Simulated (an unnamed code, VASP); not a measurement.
## One calculation of Y, two programs

```
Y
1.0
     3.42154    0.00000    0.00000
    -1.71077    2.96314    0.00000
     0.00000    0.00000    3.33148
Y
1
Direct
  0.00000 0.00000 0.00000
```

Alike in both runs: functional PBE; k mesh 18 × 18 × 18; occupations gaussian, width 0.1 eV; no spin polarisation.

The unnamed code relaxed the structure, and its values are those at the end. VASP's run is a single point on that final structure, the one shown.

|  | VASP | unnamed code |
| --- | --- | --- |
| version | VASP 6.6.1 | unnamed code |
| potentials or method | VASP PAW PBE potentials, release 64 (Y_sv) | scalar-relativistic, plane waves, PAW |
| plane-wave cutoff (eV) | 520 | 420 |
| valence electrons in the cell | 11 | 11 |

|  | VASP | unnamed code | unnamed code less VASP |
| --- | --- | --- | --- |
| gap on the k mesh at the Fermi level (eV) | none | none | - |
| pressure (GPa) | -0.1 | 0.0 | +0.07 |

A gap of «none» marks a metal or a gap that the smearing closes. With one functional, cell and mesh, what is left measures potentials, basis and numerics.

Cost of the runs:

|  | unnamed code | VASP |
| --- | --- | --- |
| wall time | 54 s | not given |
| run on | 1 thread | 1 core |
| processor | Arm Neoverse N1 | Intel Xeon 6975P-C (Granite Rapids) |
| launch command | `dft run input.yaml --threads 1 --pin off --max-ram 2560MiB --backend cpu --events-out ev --progress --plain --runs-dir out` | `mpirun -np 1 vasp_std > vasp.out` |

Each time is that of a single run on a host shared with other jobs, which can slow it. The unnamed code's time covers its whole relaxation, of 5 steps. The unnamed code was a development build. These times show the scale of the cost.
